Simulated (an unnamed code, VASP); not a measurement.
# Two plane-wave programs on NaYC3N3

```
Na Y C N
1.0
     0.00000    6.00143    6.00143
     6.00143    0.00000    6.00143
     6.00143    6.00143    0.00000
Na Y C N
2 2 6 6
Direct
  0.25000 0.25000 0.25000
  0.75000 0.75000 0.75000
  0.00000 0.00000 0.00000
  0.50000 0.50000 0.50000
  0.79340 0.20660 0.20660
  0.20660 0.79340 0.20660
  0.20660 0.20660 0.79340
  0.20660 0.79340 0.79340
  0.79340 0.20660 0.79340
  0.79340 0.79340 0.20660
  0.69501 0.30499 0.30499
  0.30499 0.69501 0.30499
  0.30499 0.30499 0.69501
  0.30499 0.69501 0.69501
  0.69501 0.30499 0.69501
  0.69501 0.69501 0.30499
```

Alike in both runs: functional PBE; k mesh 6 × 6 × 6; occupations gaussian, width 0.1 eV; no spin polarisation.

The unnamed code relaxed the structure, and its values are those at the end. VASP's run is a single point on that final structure, the one shown.

```csv
,VASP,unnamed code
version,VASP 6.6.1,unnamed code
potentials or method,"VASP PAW PBE potentials, release 64 (Na_pv, Y_sv, C, N)","scalar-relativistic, plane waves, PAW"
plane-wave cutoff (eV),520,420
valence electrons in the cell,90,94
```

```csv
,VASP,unnamed code,unnamed code less VASP
gap on the k mesh at the Fermi level (eV),none,none,-
pressure (GPa),0.2,0.0,-0.22
rms of the force components (eV/Å),0.172,0.003,-0.1684
```

A gap of «none» marks a metal or a gap that the smearing closes. One of these differences is far larger than is usual between the two programs; its cause wasn't traced. VASP's potentials hold 90 valence electrons a cell and the unnamed code's 94, so a difference there can come from the potentials and not from the codes.

Noted on VASP's run: the standard files for N, O and F lose accuracy on very short bonds.

Run times:

- unnamed code: 33 s of wall time on 1 thread of an Intel Xeon 6975P-C (Granite Rapids), started by `dft run input.yaml --threads 1 --pin off --max-ram 2560MiB --backend cpu --events-out ev --progress --plain --runs-dir out`.

Each run was timed once on a host shared with other jobs, which can slow it. The unnamed code's time covers its whole relaxation, of 2 steps. The unnamed code was a development build.
